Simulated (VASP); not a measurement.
# WSeS in VASP: a series of runs

WSeS is run at these levels: PBE+D3(BJ); tasks: single point.

Everything below comes from runs of VASP 6.6.1. Logs are shortened: lines on timing, memory, paths and dates and some standing lists are left out, and cuts for length are marked.

## Step 1: The cell of the first run

The cell holds a slab with vacuum, 6 atoms: a = 3.222 Å, b = 3.222 Å, c = 24.022 Å, α = 90.00°, β = 90.00°, γ = 120.00°.

## Step 2: Single point, PBE+D3(BJ) (layers slid over each other)

File INCAR:

```
ALGO = Normal
DIPOL = 0.5 0.5 0.391
EDIFF = 1E-6
ENCUT = 400
GGA = PE
GGA_COMPAT = False
IDIPOL = 3
ISIF = 2
ISMEAR = 0
IVDW = 12
LASPH = True
LCHARG = False
LDIPOL = True
LREAL = False
LWAVE = False
NBANDS = 35
NELM = 120
NELMDL = -8
PREC = Accurate
SIGMA = 0.05
```

File KPOINTS:

```
k-points
0
Gamma
  9 9 1
```

File POSCAR:

```
WSeS
1.0
    3.2215140544      0.0000000000      0.0000000000
   -1.6107570272      2.7899130098      0.0000000000
    0.0000000000      0.0000000000     24.0220193920
W S Se
2 2 2
Direct
    0.0000000000      0.0000000000      0.2588655007
    0.6666666667      1.8333333333      0.5286600417
    0.3333333333      0.6666666667      0.3230789872
    0.3333333333      1.1666666667      0.5928735282
    0.3333333333      0.6666666667      0.1873281312
    0.3333333333      1.1666666667      0.4571226722
```

Potentials or basis: VASP PAW PBE potentials, release 64 (W_sv, S, Se).

On the command line:

```
$ cat potpaw_PBE.64/W_sv/POTCAR potpaw_PBE.64/S/POTCAR potpaw_PBE.64/Se/POTCAR > POTCAR
$ mpirun -np 1 vasp_std > vasp.out
```

OUTCAR:

```text
EDIFF = 1E-6
   ENCUT = 400
   GGA = PE
   ISIF = 2
   ISMEAR = 0
   IVDW = 12
   LASPH = True
   LREAL = False
   NELM = 120
   NELMDL = -8
   PREC = Accurate
 IVDW          = 12

 ion  position               nearest neighbor table
   1  0.000  0.000  0.259-   3 2.42   3 2.42   3 2.42   5 2.53   5 2.53   5 2.53
   2  0.667  0.833  0.529-   4 2.42   4 2.42   4 2.42   6 2.53   6 2.53   6 2.53
   3  0.333  0.667  0.323-   1 2.42   1 2.42   1 2.42
   4  0.333  0.167  0.593-   2 2.42   2 2.42   2 2.42
   5  0.333  0.667  0.187-   1 2.53   1 2.53   1 2.53
   6  0.333  0.167  0.457-   2 2.53   2 2.53   2 2.53

  LATTYP: Found a hexagonal cell.
 ALAT       =     3.2215140544
 C/A-ratio  =     7.4567482824

  Lattice vectors:

 A1 = (   3.2215140544,   0.0000000000,   0.0000000000)
 A2 = (  -1.6107570272,   2.7899130098,   0.0000000000)
 A3 = (   0.0000000000,   0.0000000000,  24.0220193920)

Analysis of symmetry for initial positions (statically):
=====================================================================
 Subroutine PRICEL returns:
 Original cell was already a primitive cell.

 Routine SETGRP: Setting up the symmetry group for a
 hexagonal supercell.

 Subroutine GETGRP returns: Found  2 space group operations
 (whereof  2 operations were pure point group operations)
 out of a pool of 24 trial point group operations.

The static configuration has the point symmetry C_1h.

Analysis of symmetry for dynamics (positions and initial velocities):
=====================================================================
 Subroutine PRICEL returns:
 Original cell was already a primitive cell.

 Routine SETGRP: Setting up the symmetry group for a
 hexagonal supercell.

 Subroutine GETGRP returns: Found  2 space group operations
 (whereof  2 operations were pure point group operations)
 out of a pool of 24 trial point group operations.

The dynamic configuration has the point symmetry C_1h.

 Subroutine INISYM returns: Found  2 space group operations
 (whereof  2 operations are pure point group operations),
 and found     1 'primitive' translations

----------------------------------------------------------------------------------------

                                     Primitive cell

  volume of cell :     215.9038

  direct lattice vectors                    reciprocal lattice vectors
     3.221514054  0.000000000  0.000000000     0.310413049  0.179217057  0.000000000
    -1.610757027  2.789913010  0.000000000     0.000000000  0.358434115  0.000000000
     0.000000000  0.000000000 24.022019392     0.000000000  0.000000000  0.041628474

  length of vectors
     3.221514054  3.221514054 24.022019392     0.358434115  0.358434115  0.041628474

  position of ions in fractional coordinates (direct lattice)
     0.000000000  0.000000000  0.258865501
     0.666666667  0.833333333  0.528660042
     0.333333333  0.666666667  0.323078987
     0.333333333  0.166666667  0.592873528
     0.333333333  0.666666667  0.187328131
     0.333333333  0.166666667  0.457122672

  ion indices of the primitive-cell ions
   primitive index   ion index
                 1           1
                 2           2
                 3           3
                 4           4
                 5           5
                 6           6

----------------------------------------------------------------------------------------

 KPOINTS: k-points

Automatic generation of k-mesh.
 Grid dimensions read from file:
 generate k-points for:    9    9    1

 Generating k-lattice:

  Cartesian coordinates                     Fractional coordinates (reciprocal lattice)
     0.034490339  0.019913006  0.000000000     0.111111111 -0.000000000  0.000000000
     0.000000000  0.039826013  0.000000000     0.000000000  0.111111111  0.000000000
     0.000000000  0.000000000  0.041628474     0.000000000  0.000000000  1.000000000

  Length of vectors
     0.039826013  0.039826013  0.041628474

  Shift w.r.t. Gamma in fractional coordinates (k-lattice)
     0.000000000  0.000000000  0.000000000

 Subroutine IBZKPT returns following result:
 ===========================================

 Found     25 irreducible k-points:

 Following reciprocal coordinates:
            Coordinates               Weight
  0.000000  0.000000  0.000000      1.000000
  0.111111 -0.000000  0.000000      2.000000
  0.000000  0.111111  0.000000      4.000000
  0.222222  0.000000  0.000000      2.000000
  0.000000  0.222222  0.000000      4.000000
  0.333333 -0.000000  0.000000      2.000000
[... 16 lines left out ...]
 -0.222222 -0.444444  0.000000      4.000000
  0.444444  0.333333  0.000000      4.000000
   k-points           NKPTS =     25   k-points in BZ     NKDIM =     25   number of bands    NBANDS=     35
   number of dos      NEDOS =    301   number of ions     NIONS =      6
   total plane-waves  NPLWV =  92160
   dimension x,y,z NGX =    24 NGY =   24 NGZ =  160
   dimension x,y,z NGXF=    48 NGYF=   48 NGZF=  320
   ions per type =               2   2   2
   NGX,Y,Z   is equivalent  to a cutoff of  12.39, 12.39, 11.07 a.u.
   NGXF,Y,Z  is equivalent  to a cutoff of  24.77, 24.77, 22.15 a.u.
 SYSTEM =  unknown system
   PREC   = accura    normal or accurate (medium, high low for compatibility)
   ISTART =      0    job   : 0-new  1-cont  2-samecut
   ICHARG =      2    charge: 1-file 2-atom 10-const
   ISPIN  =      1    spin polarized calculation?
   LNONCOLLINEAR =      F non collinear calculations
   LSORBIT =      F    spin-orbit coupling
   LASPH  =      T    aspherical Exc in radial PAW
   ENCUT  =  400.0 eV  29.40 Ry    5.42 a.u.   5.25  5.25 39.17*2*pi/ulx,y,z
   NELM   =    120;   NELMIN=  2; NELMDL= -8     # of ELM steps
   EDIFF  = 0.1E-05   stopping-criterion for ELM
   LREAL  =      F    real-space projection
   EDIFFG = 0.1E-04   stopping-criterion for IOM
   NSW    =      0    number of steps for IOM
   IBRION =     -1    ionic relax: 0-MD 1-quasi-New 2-CG
   NFREE  =      0    steps in history (QN), initial steepest desc. (CG)
   ISIF   =      2    stress and relaxation
   ISYM   =      2    0-nonsym 1-usesym 2-fastsym
   POTIM  = 0.5000    time-step for ionic-motion
   TEBEG  =    0.0;   TEEND  =   0.0 temperature during run
   PSTRESS=    0.0 pullay stress
   NELECT =      52.0000    total number of electrons
   NUPDOWN=      -1.0000    fix difference up-down
   EMIN   =  10.00;   EMAX   =-10.00  energy-range for DOS
   EFERMI =   0.00;   METHOD = LEGACY
   ISMEAR =     0;   SIGMA  =   0.05  broadening in eV -4-tet -1-fermi 0-gaus
   EFERMI_NEDOS =   21; number of points for ismear=-14 and -15
   IALGO  =     38    algorithm
   IMIX   =      4    mixing-type and parameters
     AMIX     =   0.40;   BMIX     =  1.00
     AMIX_MAG =   1.60;   BMIX_MAG =  1.00
  volume/ion in A,a.u.               =      35.98       242.83
  Fermi-wavevector in a.u.,A,eV,Ry     =   1.018566  1.924811 14.115730  1.037477
  Thomas-Fermi vector in A             =   2.152031
   LORBIT       =      0    0 simple, 1 ext, 2 COOP (PROOUT), +10 PAW based schemes
   GGA     = PE    functional components
   LHFCALC =     F    Hartree Fock is set to
   AEXX    =    0.0000 exact exchange contribution
   IVDW    =    12    specifies the selected vdW correction
   LEPSILON=     F    determine dielectric tensor
   LRPA    =     F    only Hartree local field effects (RPA)
 non-spin polarized calculation
 Gauss-broadening in eV      SIGMA  =   0.05
  energy-cutoff  :      400.00
  volume of cell :      215.90
 maximum number of plane-waves:      3945
 NGX is ok and might be reduce to    24
   NGX = 11   NGY = 11   NGZ = 79

 dipolmoment           0.000000      0.000000     -0.000026 electrons x Angstroem

 number of electron      52.0000002 magnetization

 dipolmoment           0.000000      0.000000      0.066286 electrons x Angstroem

 Free energy of the ion-electron system (eV)
  ---------------------------------------------------
  ext. energy  EPLUGINS =         0.00000000
  ---------------------------------------------------
  free energy    TOTEN  =       -45.16905822 eV

  energy without entropy =      -45.16905822  energy(sigma->0) =      -45.16905822

 E-fermi :   1.4058     XC(G=0):  -6.1813

 val. band max:        1.1406069207   @ k =   0.0000   0.0000   0.0000
 cond. band min:       2.3087485960   @ k =   0.3333   0.3333   0.0000
 fundamental gap:      1.1681416753
 Fermi energy:         1.4058037373

 k-point     1 :       0.0000    0.0000    0.0000
  band No.  band energies     occupation
      1     -73.4933      2.00000
      2     -72.8649      2.00000
      3     -37.7452      2.00000
      4     -37.5866      2.00000
      5     -37.5864      2.00000
      6     -37.1153      2.00000
[... 27 lines left out ...]
     34       4.3495      0.00000
     35       4.9526      0.00000

 k-point     2 :       0.1111   -0.0000    0.0000
  band No.  band energies     occupation
      1     -73.4916      2.00000
      2     -72.8632      2.00000
      3     -37.7389      2.00000
      4     -37.6212      2.00000
      5     -37.5945      2.00000
      6     -37.1090      2.00000
[... 27 lines left out ...]
     34       4.4834      0.00000
     35       5.3183      0.00000

 k-point     3 :       0.0000    0.1111    0.0000
  band No.  band energies     occupation
      1     -73.4916      2.00000
      2     -72.8632      2.00000
      3     -37.7389      2.00000
      4     -37.6210      2.00000
      5     -37.5947      2.00000
      6     -37.1090      2.00000
[... 27 lines left out ...]
     34       4.4774      0.00000
     35       5.3187      0.00000
[... 723 lines left out ...]
 k-point    23 :      -0.2222   -0.4444    0.0000
  band No.  band energies     occupation
      1     -73.4784      2.00000
      2     -72.8499      2.00000
      3     -37.8325      2.00000
      4     -37.7233      2.00000
      5     -37.6871      2.00000
      6     -37.2045      2.00000
[... 27 lines left out ...]
     34       5.8872      0.00000
     35       6.6493      0.00000

 k-point    24 :       0.4444    0.3333    0.0000
  band No.  band energies     occupation
      1     -73.4784      2.00000
      2     -72.8499      2.00000
      3     -37.8326      2.00000
      4     -37.7232      2.00000
      5     -37.6871      2.00000
      6     -37.2045      2.00000
[... 27 lines left out ...]
     34       5.9158      0.00000
     35       6.6235      0.00000

 [... further k-points ...]

------------------------ aborting loop because EDIFF is reached ----------------------------------------

 vacuum level on the upper side and lower side of the slab       (xc-potential included)         0.499        -0.769

 Edisp (eV)   -2.26994

 E8    (eV) :    -1.0157

  FORCE on cell =-STRESS in cart. coord.  units (eV):
  Direction    XX          YY          ZZ          XY          YZ          ZX
  --------------------------------------------------------------------------------------
  -------------------------------------------------------------------------------------
  Total      -0.14713    -0.07418    -0.23477    -0.06317    -0.03551    -0.06151
  in kB      -1.09179    -0.55048    -1.74219    -0.46878    -0.26354    -0.45647
  external pressure =       -1.13 kB  Pullay stress =        0.00 kB

 VOLUME and BASIS-vectors are now :
 -----------------------------------------------------------------------------
  energy-cutoff  :      400.00
  volume of cell :      215.90
      direct lattice vectors                 reciprocal lattice vectors
     3.221514054  0.000000000  0.000000000     0.310413049  0.179217057  0.000000000
    -1.610757027  2.789913010  0.000000000     0.000000000  0.358434115  0.000000000
     0.000000000  0.000000000 24.022019392     0.000000000  0.000000000  0.041628474

 POSITION                                       TOTAL-FORCE (eV/Angst)
 -----------------------------------------------------------------------------------
      0.00000      0.00000      6.21847         0.010652      0.006150      0.085323
      0.80538      2.32493     12.69948        -0.011586     -0.006689      0.003679
     -0.00000      1.85994      7.76101         0.007594      0.004384     -0.006515
      0.80538      0.46499     14.24202         0.002990      0.001726      0.000118
     -0.00000      1.85994      4.50000        -0.003700     -0.002136     -0.034360
      0.80538      0.46499     10.98101        -0.005951     -0.003436     -0.048246
 -----------------------------------------------------------------------------------
    total drift:                                0.000038      0.000022      0.000048

  FREE ENERGIE OF THE ION-ELECTRON SYSTEM (eV)
  ---------------------------------------------------
  free  energy   TOTEN  =       -47.4389974925 eV

  energy  without entropy=      -47.4389974925  energy(sigma->0) =      -47.43899749

 vacuum level on the upper side and lower side of the slab         6.845         5.518
```

It took 6.7 min on 1 thread of Intel Xeon 8259CL, shared host; peak memory 0.36 GiB.

What came out:

| Item | Value |
| --- | --- |
| Free energy | -47.4390 eV |
| Largest force | 0.086 eV/Å |
| Band gap on the k mesh | 1.17 eV (least direct gap 1.18 eV) |
| Dispersion energy per atom | -0.378 eV |

Forces on the atoms (eV/Å):
```
W    0.011  0.006  0.085
W   -0.012 -0.007  0.004
S    0.008  0.004 -0.007
S    0.003  0.002  0.000
Se  -0.004 -0.002 -0.034
Se  -0.006 -0.003 -0.048
```

Caveat: the cell differs from its parent crystal (layers slid over each other); spin-orbit coupling is left out, which moves the levels of the heavy elements.

## Step 3: Single point, PBE+D3(BJ) (layers slid over each other)

File INCAR:

```
ALGO = Normal ; DIPOL = 0.5 0.5 0.391
EDIFF = 1E-6 ; ENCUT = 400
GGA = PE ; GGA_COMPAT = False
IDIPOL = 3 ; ISIF = 2
ISMEAR = 0 ; IVDW = 12
LASPH = True ; LCHARG = False
LDIPOL = True ; LREAL = False
LWAVE = False ; NBANDS = 35
NELM = 120 ; NELMDL = -8
PREC = Accurate ; SIGMA = 0.05
```

KPOINTS is that of step 2.

File POSCAR:

```
WSeS
1.0
    3.2215140544      0.0000000000      0.0000000000
   -1.6107570272      2.7899130098      0.0000000000
    0.0000000000      0.0000000000     24.0220193920
W S Se
2 2 2
Direct
    0.0000000000      0.0000000000      0.2588655007
    0.8333333333      1.6666666667      0.5286600417
    0.3333333333      0.6666666667      0.3230789872
    0.5000000000      1.0000000000      0.5928735282
    0.3333333333      0.6666666667      0.1873281312
    0.5000000000      1.0000000000      0.4571226722
```

Potentials or basis: VASP PAW PBE potentials, release 64 (W_sv, S, Se).

On the command line:

```
$ cat potpaw_PBE.64/W_sv/POTCAR potpaw_PBE.64/S/POTCAR potpaw_PBE.64/Se/POTCAR > POTCAR
$ mpirun -np 1 vasp_std > vasp.out
```

Run time: 6.3 min. Hardware: 1 thread of Intel Xeon 8259CL, shared host; peak memory 0.37 GiB.

Results (log left out):

```yaml
Free_energy: -47.4000 eV
Largest_force: 0.130 eV/Å
Band_gap_on_the_k_mesh: 1.15 eV (least direct gap 1.19 eV)
Dispersion_energy_per_atom: -0.378 eV
```

Forces on the atoms (eV/Å):
```
W    0.000 -0.020  0.078
W    0.000  0.021  0.023
S    0.000 -0.065 -0.112
S    0.000  0.000  0.002
Se   0.000 -0.001 -0.038
Se   0.000  0.065  0.048
```

Levels at points of the mesh, in eV from the valence-band top:
| k point | band 24 | band 25 | band 26 | band 27 | band 28 | band 29 |
| --- | --- | --- | --- | --- | --- | --- |
| (0.00, 0.00, 0.00) | -1.25 | -0.68 | 0.00 | 2.29 | 2.29 | 2.56 |

Caveat: the cell differs from its parent crystal (layers slid over each other); spin-orbit coupling is left out, which moves the levels of the heavy elements.

(Part 1 of 2 ends here.)
